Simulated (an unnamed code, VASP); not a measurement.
One calculation of Mg2B3, two programs

```xyz
5
Lattice="4.2953 0.0000 0.0000 0.0000 4.2953 0.0000 0.0000 0.0000 4.2953" Properties=species:S:1:pos:R:3 pbc="T T T"
Mg    2.1476    2.1476    2.1476
Mg    0.0000    0.0000    0.0000
B     0.0000    2.1476    2.1476
B     2.1476    0.0000    2.1476
B     2.1476    2.1476    0.0000
```

Alike in both runs: functional PBE; k mesh 4 × 4 × 4; occupations gaussian, width 0.1 eV; no spin polarisation.

The unnamed code relaxed the structure, and its values are those at the end. VASP's run is a single point on that final structure, the one shown.

|  | VASP | unnamed code |
| --- | --- | --- |
| version | VASP 6.6.1 | unnamed code |
| potentials or method | VASP PAW PBE potentials, release 64 (Mg, B) | scalar-relativistic, plane waves, PAW |
| plane-wave cutoff (eV) | 600 | 420 |
| valence electrons in the cell | 13 | 29 |

The unnamed code gave:

| Property | Result |
| --- | --- |
| gap on the k mesh at the Fermi level (eV) | none |
| pressure (GPa) | 0.1 |

Q: Estimate VASP's values.

A: gap on the k mesh at the Fermi level (eV): none; pressure (GPa): 0.2.

A gap of «none» marks a metal or a gap that the smearing closes. VASP's potentials hold 13 valence electrons a cell and the unnamed code's 29, so a difference there can come from the potentials and not from the codes.

The k mesh is coarse, so the values compare programs but aren't converged.

Run times:

- unnamed code: 4.1 s of wall time on 1 thread of an Arm Neoverse V2, started by `dft run input.yaml --threads 1 --pin off --max-ram 2560MiB --backend cpu --events-out ev --progress --plain --runs-dir out`.

Each run was timed once on a shared host, so it is rough. The unnamed code's time covers its whole relaxation, of 5 steps. The unnamed code was a development build. These times show the scale of the cost.
